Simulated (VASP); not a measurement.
# Si (I4_1/amd) in VASP: a series of runs

The runs below take Si through single point, with PBE.

Everything below comes from runs of VASP 6.6.1. Logs are shortened: lines on timing, memory, paths and dates and some standing lists are left out, and cuts for length are marked.

### 1 The cell of the first run

The structure is tetragonal, space group I4_1/amd (No. 141). The conventional cell has a = 4.074 Å, b = 4.074 Å, c = 5.247 Å, α = 90.00°, β = 90.00°, γ = 90.00°. Within 3.2 Å of Si (site symmetry -4m2) lie 4 Si at 2.42 Å.

### 2 Single point, PBE

Contents of INCAR:

```
PREC = Accurate
ENCUT = 500
EDIFF = 1E-6
ISMEAR = 0
SIGMA = 0.1
LREAL = False
LASPH = True
NELM = 120
ALGO = Normal
ISIF = 2
LWAVE = False
LCHARG = False
GGA = PE
NBANDS = 16
GGA_COMPAT = False
```

Contents of KPOINTS:

```
regular mesh
0
Gamma
  4 4 4
```

Contents of POSCAR:

```
Si
1.0
    4.0740339396      0.0000000000      0.0000000000
    0.0000000000      4.0740339396      0.0000000000
    0.0000000000      0.0000000000      5.2468314471
Si
4
Direct
    0.0000000000      0.0000000000      0.0000000000
    0.0000000000      0.5000000000      0.2500000000
    0.5000000000      0.5000000000      0.5000000000
    0.5000000000      1.0000000000      0.7500000000
```

Potentials or basis: VASP PAW PBE potentials, release 64 (Si).

The run is started by

```
> cat potpaw_PBE.64/Si/POTCAR > POTCAR
> mpirun -np 1 vasp_std > vasp.out
```

OUTCAR:

```text
PREC = Accurate
   ENCUT = 500
   EDIFF = 1E-6
   ISMEAR = 0
   LREAL = False
   LASPH = True
   NELM = 120
   ISIF = 2
   GGA = PE

 ion  position               nearest neighbor table
   1  0.000  0.000  0.000-   2 2.42   4 2.42   2 2.42   4 2.42
   2  0.000  0.500  0.250-   1 2.42   3 2.42   1 2.42   3 2.42
   3  0.500  0.500  0.500-   2 2.42   4 2.42   4 2.42   2 2.42
   4  0.500  0.000  0.750-   1 2.42   3 2.42   3 2.42   1 2.42

  LATTYP: Found a simple tetragonal cell.
 ALAT       =     4.0740339396
 C/A-ratio  =     1.2878713150

  Lattice vectors:

 A1 = (   4.0740339396,   0.0000000000,   0.0000000000)
 A2 = (   0.0000000000,   4.0740339396,   0.0000000000)
 A3 = (   0.0000000000,   0.0000000000,   5.2468314471)

Analysis of symmetry for initial positions (statically):
=====================================================================
 Subroutine PRICEL returns following result:

  LATTYP: Found a body centered tetragonal cell.
 ALAT       =     4.0740339396
 C/A-ratio  =     1.2878713150

  Lattice vectors:

 A1 = (  -2.0370169698,  -2.0370169698,  -2.6234157236)
 A2 = (   2.0370169698,   2.0370169698,  -2.6234157235)
 A3 = (   2.0370169698,  -2.0370169698,   2.6234157235)

   2 primitive cells build up your supercell.

 Routine SETGRP: Setting up the symmetry group for a
 simple tetragonal supercell.

 Subroutine GETGRP returns: Found 16 space group operations
 (whereof  8 operations were pure point group operations)
 out of a pool of 16 trial point group operations.

The static configuration has the point symmetry D_2d.
 The point group associated with its full space group is D_4h.

Analysis of symmetry for dynamics (positions and initial velocities):
=====================================================================
 Subroutine PRICEL returns following result:

  LATTYP: Found a body centered tetragonal cell.
 ALAT       =     4.0740339396
 C/A-ratio  =     1.2878713150

  Lattice vectors:

 A1 = (  -2.0370169698,  -2.0370169698,  -2.6234157236)
 A2 = (   2.0370169698,   2.0370169698,  -2.6234157235)
 A3 = (   2.0370169698,  -2.0370169698,   2.6234157235)
[... 98 lines left out ...]
   ISPIN  =      1    spin polarized calculation?
   LNONCOLLINEAR =      F non collinear calculations
   LSORBIT =      F    spin-orbit coupling
   LASPH  =      T    aspherical Exc in radial PAW
   ENCUT  =  500.0 eV  36.75 Ry    6.06 a.u.   7.43  7.43  9.57*2*pi/ulx,y,z
   NELM   =    120;   NELMIN=  2; NELMDL= -5     # of ELM steps
   EDIFF  = 0.1E-05   stopping-criterion for ELM
   LREAL  =      F    real-space projection
   EDIFFG = 0.1E-04   stopping-criterion for IOM
   NSW    =      0    number of steps for IOM
   IBRION =     -1    ionic relax: 0-MD 1-quasi-New 2-CG
   NFREE  =      0    steps in history (QN), initial steepest desc. (CG)
   ISIF   =      2    stress and relaxation
   ISYM   =      2    0-nonsym 1-usesym 2-fastsym
   POTIM  = 0.5000    time-step for ionic-motion
   TEBEG  =    0.0;   TEEND  =   0.0 temperature during run
   PSTRESS=    0.0 pullay stress
   NELECT =      16.0000    total number of electrons
   NUPDOWN=      -1.0000    fix difference up-down
   EMIN   =  10.00;   EMAX   =-10.00  energy-range for DOS
   EFERMI =   0.00;   METHOD = LEGACY
   ISMEAR =     0;   SIGMA  =   0.10  broadening in eV -4-tet -1-fermi 0-gaus
   EFERMI_NEDOS =   21; number of points for ismear=-14 and -15
   IALGO  =     38    algorithm
   IMIX   =      4    mixing-type and parameters
     AMIX     =   0.40;   BMIX     =  1.00
     AMIX_MAG =   1.60;   BMIX_MAG =  1.00
  volume/ion in A,a.u.               =      21.77       146.92
  Fermi-wavevector in a.u.,A,eV,Ry     =   0.930678  1.758726 11.784838  0.866161
  Thomas-Fermi vector in A             =   2.057091
   LORBIT       =      0    0 simple, 1 ext, 2 COOP (PROOUT), +10 PAW based schemes
   GGA     = PE    functional components
   LHFCALC =     F    Hartree Fock is set to
   AEXX    =    0.0000 exact exchange contribution
   IVDW    =     0    specifies the selected vdW correction
   LEPSILON=     F    determine dielectric tensor
   LRPA    =     F    only Hartree local field effects (RPA)
 non-spin polarized calculation
 Gauss-broadening in eV      SIGMA  =   0.10
  energy-cutoff  :      500.00
  volume of cell :       87.09
 maximum number of plane-waves:      2235
 NGX is ok and might be reduce to    30

 number of electron      16.0000001 magnetization

 Free energy of the ion-electron system (eV)
  ---------------------------------------------------
  ext. energy  EPLUGINS =         0.00000000
  ---------------------------------------------------
  free energy    TOTEN  =       -21.40069596 eV

  energy without entropy =      -21.39887439  energy(sigma->0) =      -21.39978517

 E-fermi :   5.2303     XC(G=0):  -9.0931

 val. band max:        4.8404664163   @ k =   0.0000   0.0000   0.0000
 cond. band min:       5.2310427360   @ k =   0.0000   0.0000   0.2500
 fundamental gap:      0.3905763197
 Fermi energy:         5.2302555834

 k-point     1 :       0.0000    0.0000    0.0000
  band No.  band energies     occupation
      1      -6.3767      2.00000
      2      -2.2069      2.00000
      3      -2.2069      2.00000
      4       1.9781      2.00000
      5       1.9781      2.00000
      6       4.8405      2.00000
[... 319 lines left out ...]
      3      -2.5000      2.00000
      4      -2.5000      2.00000
      5       1.4989      2.00000
      6       1.4989      2.00000
[... 8 lines left out ...]
     15      10.5143      0.00000
     16      10.5143      0.00000

------------------------ aborting loop because EDIFF is reached ----------------------------------------

  FORCE on cell =-STRESS in cart. coord.  units (eV):
  Direction    XX          YY          ZZ          XY          YZ          ZX
  --------------------------------------------------------------------------------------
  -------------------------------------------------------------------------------------
  Total       -3.7978291     -3.7978291     -0.6981240      0.0000000      0.0000000      0.0000000
  in kB      -69.8714254    -69.8714254    -12.8438956      0.0000000      0.0000000      0.0000000
  external PRESSURE =     -50.8622488 kB  Pullay stress =       0.0000000 kB

 VOLUME and BASIS-vectors are now :
 -----------------------------------------------------------------------------
  energy-cutoff  :      500.00
  volume of cell :       87.09
      direct lattice vectors                 reciprocal lattice vectors
     4.074033940  0.000000000  0.000000000     0.245456963  0.000000000  0.000000000
     0.000000000  4.074033940  0.000000000     0.000000000  0.245456963  0.000000000
     0.000000000  0.000000000  5.246831447     0.000000000  0.000000000  0.190591219

 POSITION                                       TOTAL-FORCE (eV/Angst)
 -----------------------------------------------------------------------------------
      0.00000      0.00000      0.00000        -0.000000     -0.000000      0.000000
      0.00000      2.03702      1.31171        -0.000000      0.000000     -0.000000
      2.03702      2.03702      2.62342         0.000000     -0.000000      0.000000
      2.03702      0.00000      3.93512        -0.000000      0.000000      0.000000
 -----------------------------------------------------------------------------------
    total drift:                               -0.000000     -0.000000      0.000000

  FREE ENERGIE OF THE ION-ELECTRON SYSTEM (eV)
  ---------------------------------------------------
  free  energy   TOTEN  =       -21.4006959561 eV

  energy  without entropy=      -21.3988743897  energy(sigma->0) =      -21.39978517
```

It took 9.8 s on 1 thread of Intel Xeon 8481C, shared host; peak memory 0.17 GiB.

What came out:

- Free energy: -21.4007 eV
- Pressure: -5.1 GPa
- Band gap on the k mesh: zero (bands 8 and 9 overlap by 0.18 eV)

Stress tensor (GPa, compression positive):
```
-6.99  0.00  0.00
 0.00 -6.99  0.00
 0.00  0.00 -1.28
```

Levels at points of the mesh, in eV from the Fermi level:
| k point | band 5 | band 6 | band 7 | band 8 | band 9 | band 10 | band 11 | band 12 |
| --- | --- | --- | --- | --- | --- | --- | --- | --- |
| (0.00, 0.00, 0.00) | -3.25 | -0.39 | -0.39 | 0.18 | 0.21 | 0.21 | 2.11 | 2.14 |
| (0.50, 0.00, 0.00) | -3.31 | -3.31 | -1.86 | -1.86 | 1.66 | 1.66 | 4.46 | 4.46 |
| (0.50, 0.50, 0.00) | -2.59 | -2.59 | -2.59 | -2.59 | 0.91 | 0.91 | 0.91 | 0.91 |
| (0.00, 0.00, 0.50) | -2.25 | -2.25 | -2.25 | -2.25 | 0.51 | 0.51 | 3.02 | 3.02 |
| (0.50, 0.00, 0.50) | -1.70 | -1.70 | -0.95 | -0.95 | 0.84 | 0.84 | 2.85 | 2.85 |
| (0.50, 0.50, 0.50) | -3.73 | -3.73 | -3.73 | -3.73 | 4.77 | 4.77 | 4.77 | 4.77 |

Caveat: the k points lie up to 0.39 Å⁻¹ apart; semilocal functionals underestimate gaps, and a narrow one can read as zero.

### 3 Single point, PBE

Contents of INCAR:

```
PREC = Accurate
ENCUT = 500
EDIFF = 1E-6
ISMEAR = 0
SIGMA = 0.1
LREAL = F
LASPH = T
NELM = 120
ALGO = Normal
ISIF = 2
LWAVE = F
LCHARG = F
GGA = PE
NBANDS = 16
GGA_COMPAT = F
```

Contents of KPOINTS:

```
regular mesh
0
Gamma
  10 10 8
```

POSCAR is that of step 2.

Potentials or basis: VASP PAW PBE potentials, release 64 (Si).

The run is started by

```
> cat potpaw_PBE.64/Si/POTCAR > POTCAR
> mpirun -np 1 vasp_std > vasp.out
```

Wall time 79 s (1 thread of Intel Xeon 8481C, shared host); peak memory 0.24 GiB.

It converged, with:

- Free energy: -21.4788 eV
- Pressure: -5.1 GPa
- Band gap on the k mesh: zero (bands 8 and 9 overlap by 0.18 eV)

Stress tensor (GPa, compression positive):
```
-7.57  0.00  0.00
 0.00 -7.57  0.00
 0.00  0.00 -0.04
```

Levels at points of the mesh, in eV from the Fermi level:
| k point | band 5 | band 6 | band 7 | band 8 | band 9 | band 10 | band 11 | band 12 |
| --- | --- | --- | --- | --- | --- | --- | --- | --- |
| (0.00, 0.00, 0.00) | -3.23 | -0.36 | -0.36 | 0.21 | 0.24 | 0.24 | 2.14 | 2.16 |
| (0.50, 0.00, 0.00) | -3.28 | -3.28 | -1.84 | -1.84 | 1.69 | 1.69 | 4.49 | 4.49 |
| (0.50, 0.50, 0.00) | -2.57 | -2.57 | -2.57 | -2.57 | 0.93 | 0.93 | 0.93 | 0.93 |
| (0.00, 0.00, 0.50) | -2.23 | -2.23 | -2.23 | -2.23 | 0.54 | 0.54 | 3.05 | 3.05 |
| (0.50, 0.00, 0.50) | -1.68 | -1.68 | -0.93 | -0.93 | 0.86 | 0.86 | 2.88 | 2.88 |
| (0.50, 0.50, 0.50) | -3.70 | -3.70 | -3.70 | -3.70 | 4.79 | 4.79 | 4.79 | 4.79 |

Caveat: the stress differs along the axes, from -8 to -0 GPa; semilocal functionals underestimate gaps, and a narrow one can read as zero.

The gap in the log of VASP goes by the Fermi energy; the results here count the filled bands.